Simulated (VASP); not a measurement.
# SiO2 in VASP: a series of runs, part 2 of 2

VASP 6.6.1. The steps go on from the part before.

## 3. Single point, LDA

Contents of INCAR:

```
  PREC = Accurate
  ENCUT = 520
  EDIFF = 1E-6
  ISMEAR = -1
  SIGMA = 0.02
  LREAL = F
  LASPH = T
  NELM = 120
  ALGO = Normal
  ISIF = 2
  LWAVE = F
  LCHARG = F
  GGA = CA
  NBANDS = 44
  GGA_COMPAT = F
  NELMDL = -8
```

Contents of KPOINTS:

```
Automatic mesh
0
Gamma
  5 5 1
```

Contents of POSCAR:

```
SiO2
1.0
    4.8881020000      0.0000000000      0.0000000000
   -0.0548470000      4.7280380000      0.0000000000
    0.0000000000      0.0000000000     18.7727390000
Si O
4 8
Direct
    0.3469790000      0.3643020000      0.1326670000
    0.1677430000      0.8796220000      0.2033270000
    0.6843400000      0.7008290000      0.2879220000
    0.8718750000      0.1385310000      0.0438960000
    0.2419330000      0.2133870000      0.1978800000
    0.3321200000      0.7384090000      0.2903470000
    0.7707210000      0.8384760000      0.0426330000
    0.6416080000      0.2835910000      0.1122230000
    0.7575890000      0.4039750000      0.3072210000
    0.8521600000      0.7806950000      0.2242030000
    0.2752220000      0.6804470000      0.1305000000
    0.1793690000      0.2370060000      0.0406360000
```

Potentials or basis: VASP PAW LDA potentials, release 64 (Si, O).

On the command line:

```sh
$ cat potpaw_LDA.64/Si/POTCAR potpaw_LDA.64/O/POTCAR > POTCAR
$ mpirun -np 1 vasp_std > vasp.out
```

OUTCAR:

```text
PREC = Accurate
   ENCUT = 520
   EDIFF = 1E-6
   ISMEAR = -1
   LREAL = F
   LASPH = T
   NELM = 120
   ISIF = 2
   GGA = CA
   NELMDL = -8

 ion  position               nearest neighbor table
   1  0.347  0.364  0.133-   5 1.50  11 1.54   8 1.54  12 2.00   2 2.78   2 2.92   4 3.04
   2  0.168  0.880  0.203-   5 1.62  10 1.65  11 1.74   6 1.94   1 2.78   1 2.92   3 2.96   3 3.11

   3  0.684  0.701  0.288-  10 1.50   9 1.50   6 1.73   2 2.96   2 3.11
   4  0.872  0.139  0.044-   7 1.50  12 1.57   8 1.84   1 3.04
[... 829 lines left out ...]
  external PRESSURE =      -4.6602116 kB  Pullay stress =       0.0000000 kB

 VOLUME and BASIS-vectors are now :
 -----------------------------------------------------------------------------
  energy-cutoff  :      520.00
  volume of cell :      433.86
      direct lattice vectors                 reciprocal lattice vectors
     4.888102000  0.000000000  0.000000000     0.204578382  0.002373185  0.000000000
    -0.054847000  4.728038000  0.000000000     0.000000000  0.211504222  0.000000000
     0.000000000  0.000000000 18.772739000     0.000000000  0.000000000  0.053268732

 POSITION                                       TOTAL-FORCE (eV/Angst)
 -----------------------------------------------------------------------------------
      1.67609      1.72243      2.49052         1.044496      0.048453     -7.594821
      0.77170      4.15889      3.81700         1.046991     -3.576890      2.712556
      3.30669      3.31355      5.40508        -6.083711     -2.006762      2.993115
      4.25422      0.65498      0.82405        -1.959674      1.227674      3.247486
      1.17089      1.00890      3.71475        -2.336293     -3.442187      3.175988
      1.58294      3.49123      5.45061         1.337076      2.309017     -3.942150
      3.72137      3.96435      0.80034        -0.543445     -2.053300     -1.195885
      3.12069      1.34083      2.10673         3.817963     -0.539860     -1.970441
      3.68102      1.91001      5.76738         0.698808     -2.338842      1.823878
      4.12263      3.69116      4.20890         3.971421      4.042971     -5.118940
      1.30799      3.21718      2.44984        -1.726057      4.772482      3.102628
      0.86377      1.12057      0.76285         0.732426      1.557244      2.766586
 -----------------------------------------------------------------------------------
    total drift:                                0.001673      0.000488      0.000452

  FREE ENERGIE OF THE ION-ELECTRON SYSTEM (eV)
  ---------------------------------------------------
  free  energy   TOTEN  =       -91.0801725070 eV

  energy  without entropy=      -91.0801725070  energy(sigma->0) =      -91.08017251
```

OSZICAR:

```text
N       E                     dE             d eps       ncg     rms          rms(c)
DAV:   1     0.579469107925E+03    0.57947E+03   -0.26783E+04  1168   0.116E+03
DAV:   2    -0.150845074403E+02   -0.59455E+03   -0.57041E+03  1644   0.291E+02
[... 19 lines left out ...]
DAV:  22    -0.910799956359E+02   -0.15473E-03   -0.70374E-06  1204   0.834E-03    0.261E-03
DAV:  23    -0.910801128197E+02   -0.11718E-03   -0.65199E-06  1160   0.650E-03    0.151E-03
DAV:  24    -0.910801503641E+02   -0.37544E-04   -0.15604E-06  1132   0.361E-03    0.839E-04
DAV:  25    -0.910801660735E+02   -0.15709E-04   -0.50856E-07   944   0.236E-03    0.638E-04
DAV:  26    -0.910801702701E+02   -0.41966E-05   -0.18080E-07   984   0.158E-03    0.350E-04
DAV:  27    -0.910801722221E+02   -0.19520E-05   -0.11129E-07   900   0.123E-03    0.254E-04
DAV:  28    -0.910801725070E+02   -0.28488E-06   -0.31051E-08  1016   0.611E-04
   1 F= -.91080173E+02 E0= -.91080173E+02  d E =-.128872E-10
```

stdout:

```text
POSCAR found type information on POSCAR SiO
 POSCAR found :  2 types and      12 ions
 scaLAPACK will be used
 LDA part: xc-table for (Slater(with rela. corr.)+CA(PZ))
 , standard interpolation
 POSCAR, INCAR and KPOINTS ok, starting setup
 FFT: planning ... GRIDC
 FFT: planning ... GRID_SOFT
 FFT: planning ... GRID
 WAVECAR not read
 entering main loop
```

It took 5.3 min on 1 thread of Oxide Virtual Turin-like, shared host; peak memory 0.39 GiB.

What came out:

| Item | Value |
| --- | --- |
| Free energy | -91.0802 eV |
| Largest force | 7.666 eV/Å |
| Band gap on the k mesh | 1.61 eV (least direct gap 1.72 eV) |

Forces in eV/Å, atoms in the order of the input:
```
Si   1.044  0.048 -7.595
Si   1.047 -3.577  2.713
Si  -6.084 -2.007  2.993
Si  -1.960  1.228  3.247
O   -2.336 -3.442  3.176
O    1.337  2.309 -3.942
O   -0.543 -2.053 -1.196
O    3.818 -0.540 -1.970
O    0.699 -2.339  1.824
O    3.971  4.043 -5.119
O   -1.726  4.772  3.103
O    0.732  1.557  2.767
```

Levels at points of the mesh, in eV from the valence-band top:
```csv
k point,band 30,band 31,band 32,band 33,band 34,band 35
"(0.00, 0.00, 0.00)",-0.68,-0.44,-0.11,1.61,2.21,4.14
```

Caveat: there is no dipole correction, which matters where the two faces differ.

## 4. Single point, LDA

Contents of INCAR:

```
SYSTEM = SiO2
ALGO = Normal ; EDIFF = 1E-6
ENCUT = 520 ; GGA_COMPAT = .False.
ISIF = 2 ; ISMEAR = -1
LASPH = .True. ; LCHARG = .False.
LREAL = .False. ; LWAVE = .False.
NBANDS = 44 ; NELM = 120
NELMDL = -8 ; PREC = Accurate
SIGMA = 0.02
```

Contents of KPOINTS:

```
k-points
0
Gamma
  5 5 1
  0 0 0
```

POSCAR is that of step 3.

On the command line:

```sh
$ cat potpaw_LDA.64/Si/POTCAR potpaw_LDA.64/O/POTCAR > POTCAR
$ mpirun -np 1 vasp_std > vasp.out
```

It took 4.8 min on 1 thread of Oxide Virtual Turin-like, shared host; peak memory 0.39 GiB.

Results (log left out):

```yaml
Free_energy: -91.0802 eV
Largest_force: 7.666 eV/Å
Band_gap_on_the_k_mesh: 1.61 eV (least direct gap 1.72 eV)
```

Forces on the atoms (eV/Å):
```
Si   1.044  0.048 -7.595
Si   1.047 -3.577  2.713
Si  -6.084 -2.007  2.993
Si  -1.960  1.228  3.247
O   -2.336 -3.442  3.176
O    1.337  2.309 -3.942
O   -0.543 -2.053 -1.196
O    3.818 -0.540 -1.970
O    0.699 -2.339  1.824
O    3.971  4.043 -5.119
O   -1.726  4.772  3.103
O    0.732  1.557  2.767
```

Levels at points of the mesh, in eV from the valence-band top:
| k point | band 30 | band 31 | band 32 | band 33 | band 34 | band 35 |
| --- | --- | --- | --- | --- | --- | --- |
| (0.00, 0.00, 0.00) | -0.68 | -0.44 | -0.11 | 1.61 | 2.21 | 4.14 |

Caveat: there is no dipole correction, which matters where the two faces differ.
